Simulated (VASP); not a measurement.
# GaP (F-43m) in VASP: vibrations by perturbation theory with PBE

Aim: the vibrations by perturbation theory of GaP with PBE.

Program: VASP 6.6.1. These are calculated values, not measurements. Logs are shortened: lines on timing, memory, paths and dates and some standing lists are left out, and cuts for length are marked.

**1. The cell of the first run**

The structure is cubic, space group F-43m (No. 216). Conventional cell: a = 5.506 Å, b = 5.506 Å, c = 5.506 Å, α = 90.00°, β = 90.00°, γ = 90.00°. Within 3.1 Å of Ga (site symmetry -43m) lie 4 P at 2.38 Å. P (site symmetry -43m) has 4 Ga at 2.38 Å within 3.1 Å.

**2. Vibrations by perturbation theory, PBE**

The input, INCAR:

```
ALGO = Normal ; EDIFF = 1E-8
ENCUT = 500 ; GGA = PE
GGA_COMPAT = F ; IBRION = 8
ISIF = 2 ; ISMEAR = 0
LASPH = T ; LCHARG = T
LEPSILON = T ; LREAL = F
LWAVE = F ; NBANDS = 16
NELM = 120 ; NSW = 1
PREC = Accurate ; SIGMA = 0.01
```

The input, KPOINTS:

```
k-points
0
Gamma
  12 12 12
```

The input, POSCAR:

```
GaP
1.0
    0.0000000000      2.7530578564      2.7530578564
    2.7530578564      0.0000000000      2.7530578564
    2.7530578564      2.7530578564      0.0000000000
Ga P
1 1
Direct
    0.0000000000      0.0000000000      0.0000000000
    0.2500000000      0.2500000000      0.2500000000
```

Potentials or basis: VASP PAW PBE potentials, release 64 (Ga_d, P).

On the command line:

```console
cat potpaw_PBE.64/Ga_d/POTCAR potpaw_PBE.64/P/POTCAR > POTCAR
mpirun -np 1 vasp_std > vasp.out
```

OUTCAR:

```text
EDIFF = 1E-8
   ENCUT = 500
   GGA = PE
   IBRION = 8
   ISIF = 2
   ISMEAR = 0
   LASPH = T
   LEPSILON = T
   LREAL = F
   NELM = 120
   NSW = 1
   PREC = Accurate

 ion  position               nearest neighbor table
   1  0.000  0.000  0.000-   2 2.38   2 2.38   2 2.38   2 2.38
   2  0.250  0.250  0.250-   1 2.38   1 2.38   1 2.38   1 2.38

  LATTYP: Found a face centered cubic cell.
 ALAT       =     5.5061157128

  Lattice vectors:

 A1 = (   0.0000000000,   2.7530578564,   2.7530578564)
 A2 = (   2.7530578564,   0.0000000000,   2.7530578564)
 A3 = (   2.7530578564,   2.7530578564,   0.0000000000)

Analysis of symmetry for initial positions (statically):
=====================================================================
 Subroutine PRICEL returns:
 Original cell was already a primitive cell.

 Routine SETGRP: Setting up the symmetry group for a
 face centered cubic supercell.

 Subroutine GETGRP returns: Found 24 space group operations
 (whereof 24 operations were pure point group operations)
 out of a pool of 48 trial point group operations.

The static configuration has the point symmetry T_d .

Analysis of symmetry for dynamics (positions and initial velocities):
=====================================================================
 Subroutine PRICEL returns:
 Original cell was already a primitive cell.

 Routine SETGRP: Setting up the symmetry group for a
 face centered cubic supercell.

 Subroutine GETGRP returns: Found 24 space group operations
 (whereof 24 operations were pure point group operations)
 out of a pool of 48 trial point group operations.

The dynamic configuration has the point symmetry T_d .

 Subroutine INISYM returns: Found 24 space group operations
 (whereof 24 operations are pure point group operations),
 and found     1 'primitive' translations

----------------------------------------------------------------------------------------

                                     Primitive cell

  volume of cell :      41.7327

  direct lattice vectors                    reciprocal lattice vectors
     0.000000000  2.753057856  2.753057856    -0.181616234  0.181616234  0.181616234
     2.753057856  0.000000000  2.753057856     0.181616234 -0.181616234  0.181616234
     2.753057856  2.753057856  0.000000000     0.181616234  0.181616234 -0.181616234

  length of vectors
     3.893411759  3.893411759  3.893411759     0.314568545  0.314568545  0.314568545

  position of ions in fractional coordinates (direct lattice)
     0.000000000  0.000000000  0.000000000
     0.250000000  0.250000000  0.250000000

  ion indices of the primitive-cell ions
   primitive index   ion index
                 1           1
                 2           2

----------------------------------------------------------------------------------------

 KPOINTS: k-points

Automatic generation of k-mesh.
 Grid dimensions read from file:
 generate k-points for:   12   12   12

 Generating k-lattice:

[... 604 lines left out ...]

 Free energy of the ion-electron system (eV)
  ---------------------------------------------------
  ---------------------------------------------------
  free energy    TOTEN  =        -1.21871397 eV

  energy without entropy =       -1.21871397

------------------------ aborting loop because EDIFF is reached ----------------------------------------

--------------------------------------- Ionic step        2  -------------------------------------------

------------------------ aborting loop because EDIFF is reached ----------------------------------------

--------------------------------------- Ionic step        3  -------------------------------------------

------------------------ aborting loop because EDIFF is reached ----------------------------------------

 PIEZOELECTRIC TENSOR FIELD DIRECTION 3  (e Angst)
 -----------------------------------------------------------------------------
    -0.00032 -2.10314  0.00000           (  0.00000 -0.03469  0.00000)
    -2.10314 -0.00032  0.00000           ( -0.03469  0.00000  0.00000)
     0.00000  0.00000 -0.00161           (  0.00000  0.00000  0.00000)

 PIEZOELECTRIC TENSOR FIELD DIRECTION 3  (C/m^2)
 -----------------------------------------------------------------------------
    -0.00012 -0.80743  0.00000
    -0.80743 -0.00012  0.00000
     0.00000  0.00000 -0.00062

--------------------------------------- Ionic step        4  -------------------------------------------

------------------------ aborting loop because EDIFF is reached ----------------------------------------

[... ionic steps 5 to 6 ...]

--------------------------------------- Ionic step        7  -------------------------------------------

 Free energy of the ion-electron system (eV)
  ---------------------------------------------------
  ---------------------------------------------------
  free energy    TOTEN  =        -0.04779560 eV

  energy without entropy =       -0.04779560

------------------------ aborting loop because EDIFF is reached ----------------------------------------

 INTERNAL STRAIN TENSOR  FOR ION    2  DIRECTION 1   (eV/Angst):
 -----------------------------------------------------------------------------
     0.00616  0.00000  0.00000
     0.00000 -0.00179 -6.31957
     0.00000 -6.31957 -0.00179

 MACROSCOPIC STATIC DIELECTRIC TENSOR (including local field effects in DFT)
 ------------------------------------------------------
          10.753907     0.000000    -0.000000
           0.000000    10.753907     0.000000
           0.000000     0.000000    10.753907
 ------------------------------------------------------

 PIEZOELECTRIC TENSOR (including local field effects)  for field in x, y, z        (e  Angst)
          XX          YY          ZZ          XY          YZ          ZX
  --------------------------------------------------------------------------------
  x    -0.00000     0.00000     0.00000     0.00000    -2.10709     0.00000
  y    -0.00000     0.00000     0.00000     0.00000     0.00000    -2.10709
  z     0.00000     0.00000    -0.00000    -2.10709     0.00000     0.00000

 PIEZOELECTRIC TENSOR (including local field effects)  for field in x, y, z        (C/m^2)
          XX          YY          ZZ          XY          YZ          ZX
  --------------------------------------------------------------------------------
  x    -0.00000     0.00000     0.00000     0.00000    -0.80894     0.00000
  y    -0.00000     0.00000     0.00000     0.00000     0.00000    -0.80894
  z     0.00000     0.00000    -0.00000    -0.80894     0.00000     0.00000

 BORN EFFECTIVE CHARGES (including local field effects) (in |e|, cummulative output)
 ---------------------------------------------------------------------------------
 ion    1
    1     2.22196    -0.00000    -0.00000
    2     0.00000     2.22196     0.00000
    3    -0.00000     0.00000     2.22196
 ion    2
    1    -2.22196     0.00000     0.00000
    2    -0.00000    -2.22196     0.00000
    3     0.00000    -0.00000    -2.22196

 INTERNAL STRAIN TENSOR FOR ION    2 for displacements in x,y,z  (eV/Angst):
          X           Y           Z          XY          YZ          ZX
  --------------------------------------------------------------------------------
  x     0.00000     0.00000     0.00000     0.00000    -6.31957     0.00000
  y     0.00000     0.00000     0.00000     0.00000     0.00000    -6.31957
  z     0.00000     0.00000     0.00000    -6.31957     0.00000     0.00000

 SECOND DERIVATIVES (NOT SYMMETRIZED)
 ------------------------------------
               1X          1Y          1Z          2X          2Y          2Z
  1X    -9.310321    0.000000    0.000000    9.310321    0.000000    0.000000
  1Y     0.000000   -9.310321    0.000000    0.000000    9.310321    0.000000
  1Z     0.000000    0.000000   -9.310321    0.000000    0.000000    9.310321
  2X     9.311099    0.000000    0.000000   -9.311099    0.000000    0.000000
  2Y     0.000000    9.311099    0.000000    0.000000   -9.311099    0.000000
  2Z     0.000000    0.000000    9.311099    0.000000    0.000000   -9.311099

 Eigenvectors and eigenvalues of the dynamical matrix
 ----------------------------------------------------

   1 f  =   10.300711 THz    64.721276 2PiTHz  343.594732 cm-1    42.600298 meV
             X         Y         Z           dx          dy          dz
      0.000000  0.000000  0.000000     0.000000   -0.554597    0.000000
      1.376529  1.376529  1.376529     0.000000    0.832119    0.000000
[... 21 lines left out ...]
   6 f/i=    0.000198 THz     0.001247 2PiTHz    0.006619 cm-1     0.000821 meV
             X         Y         Z           dx          dy          dz
      0.000000  0.000000  0.000000    -0.467372    0.096625    0.681652
      1.376529  1.376529  1.376529    -0.311498    0.064400    0.454313

--------------------------------------------------------------------------------------------------------

 MACROSCOPIC STATIC DIELECTRIC TENSOR IONIC CONTRIBUTION
 ------------------------------------------------------
           2.299205     0.000000    -0.000000
           0.000000     2.299205     0.000000
          -0.000000     0.000000     2.299205
 ------------------------------------------------------

 ELASTIC MODULI CONTR FROM IONIC RELAXATION (kBar)
 Direction    XX          YY          ZZ          XY          YZ          ZX
 --------------------------------------------------------------------------------
 XX          -0.0000      0.0000      0.0000      0.0000      0.0000      0.0000
 YY           0.0000     -0.0000      0.0000      0.0000      0.0000      0.0000
 ZZ           0.0000      0.0000     -0.0000      0.0000      0.0000      0.0000
 XY           0.0000      0.0000      0.0000   -162.8614      0.0000      0.0000
 YZ           0.0000      0.0000      0.0000      0.0000   -162.8614      0.0000
 ZX           0.0000      0.0000      0.0000      0.0000      0.0000   -162.8614
 --------------------------------------------------------------------------------

 PIEZOELECTRIC TENSOR IONIC CONTR  for field in x, y, z        (C/m^2)
          XX          YY          ZZ          XY          YZ          ZX
  --------------------------------------------------------------------------------
  x    -0.00000     0.00000     0.00000    -0.00000     0.57580    -0.00000
  y    -0.00000    -0.00000     0.00000     0.00000     0.00000     0.57580
  z     0.00000    -0.00000    -0.00000     0.57580    -0.00000     0.00000
```

Wall time 16 min (1 thread of Intel Xeon 8259CL, shared host); peak memory 0.5 GiB.

What came out:

| Quantity | Value |
| --- | --- |
| Electronic dielectric tensor (diagonal) | 10.75 |
| Born charges (mean of the diagonal) | Ga +2.22; P -2.22 e |
| Highest phonon frequency at Γ, LO-TO splitting left out | 344 cm⁻¹ |

Phonon frequencies in cm⁻¹ (negative: imaginary):
```csv
q point,frequencies
"(0.000, 0.000, 0.000)",0 0 0 344 344 344
```

Electronic dielectric tensor:
```
10.75  0.00  0.00
 0.00 10.75  0.00
 0.00  0.00 10.75
```

Born effective charge tensors (e):
atom 1, Ga
```
2.22 0.00 0.00
0.00 2.22 0.00
0.00 0.00 2.22
```
atom 2, P
```
-2.22  0.00  0.00
 0.00 -2.22  0.00
 0.00  0.00 -2.22
```
